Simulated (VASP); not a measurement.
**CaF2: single point with PBEsol**

The system is CaF2.

```
Ca F
1.0
     0.00000    2.71038    2.68328
     2.71038    0.00000    2.68328
     2.71038    2.71038    0.00000
Ca F
1 2
Cartesian
  0.0000 0.0000 0.0000
  1.3552 1.3552 1.3416
  4.0656 4.0656 4.0249
```

This cell differs from its parent crystal: strain -0.0100 x Voigt [0, 0, 1, 0, 0, 0].

| Quantity | Value |
| --- | --- |
| Program | VASP 6.6.1 |
| Task | single point |
| Functional | PBEsol |
| Potentials or basis | VASP PAW PBE potentials, release 64 (Ca_sv, F) |
| Cutoff | 600 eV |
| k mesh | 8 × 8 × 8 |
| Occupations | gaussian, width 0.05 eV |
| Spin | no spin polarisation |

| Quantity | Value |
| --- | --- |
| Pressure | 1.2 GPa |
| Band gap on the k mesh | 7.24 eV (least direct gap 7.50 eV) |

Stress tensor (GPa, compression positive):
```
0.79 0.00 0.00
0.00 0.79 0.00
0.00 0.00 1.99
```

Levels at points of the mesh, in eV from the valence-band top:
```tsv
k point	band 8	band 9	band 10	band 11	band 12	band 13	band 14	band 15	band 16	band 17
(0.00, 0.00, 0.00)	-2.28	-2.28	-0.33	-0.33	-0.25	7.24	9.17	9.24	11.43	11.43
(0.50, 0.00, 0.00)	-1.65	-1.39	-1.34	-0.91	-0.90	9.44	9.45	9.87	10.66	11.14
(0.50, 0.50, 0.00)	-1.75	-1.75	-0.45	-0.45	0.00	8.07	9.67	10.21	11.06	11.06
(0.50, 0.00, 0.50)	-1.77	-1.73	-0.47	-0.38	-0.06	8.06	9.60	10.21	11.02	11.04
```

It took 52 s on 1 thread of Intel(R) Xeon(R) Platinum 8259CL CPU @ 2.50GHz (Skylake/Cascade Lake), with other jobs on the host, peak memory 0.2 GiB.

Caveat: the cell differs from its parent crystal (strain -0.0100 x Voigt [0, 0, 1, 0, 0, 0]); the PAW data sets were made with another functional, which shifts forces and pressure a little. A k mesh can miss the band edges.
